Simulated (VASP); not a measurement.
Set up this calculation in VASP 6.6.1, as the native input.

* Task: single point
* Functional: LDA
* Potentials or basis: VASP PAW LDA potentials, release 64 (Mg, S)
* Cutoff: 600 eV
* k mesh: 6 × 6 × 6
* Occupations: gaussian, width 0.02 eV
* Spin: no spin polarisation
* Dipole correction: no
* Further INCAR settings: ALGO = Normal; EDIFF = 1e-06; NBANDS = 16

The structure of MgS lies in POSCAR:

```
MgS
1.0
    3.6272394084      0.0000000000      0.0000000000
    0.0000000000      3.6272394084      0.0000000000
    0.0000000000      0.0000000000      5.1296911574
Mg S
2 2
Direct
    0.0000000000      0.0000000000      0.0000000000
    0.5000000000      0.5000000000      0.5000000000
    0.5000000000      0.5000000000      0.0000000000
    0.0000000000      0.0000000000      0.5000000000
```

One way to write it, as run:

INCAR

```
  PREC = Accurate
  ENCUT = 600
  EDIFF = 1E-6
  ISMEAR = 0
  SIGMA = 0.02
  LREAL = False
  LASPH = True
  NELM = 120
  ALGO = Normal
  ISIF = 2
  LWAVE = False
  LCHARG = False
  GGA = CA
  NBANDS = 16
  GGA_COMPAT = False
```

KPOINTS

```
Automatic mesh
0
Gamma
  6 6 6
```

Potentials or basis: VASP PAW LDA potentials, release 64 (Mg, S).

Launch:

```sh
$ cat potpaw_LDA.64/Mg/POTCAR potpaw_LDA.64/S/POTCAR > POTCAR
$ mpirun -np 1 vasp_std > vasp.out
```

Results of the run:

The pressure is -0.6 GPa and the band gap on the k mesh is 2.65 eV.

It took 55 s on 1 thread of Intel(R) Xeon(R) Processor (Emerald Rapids) (shared host), peak memory 0.18 GiB.
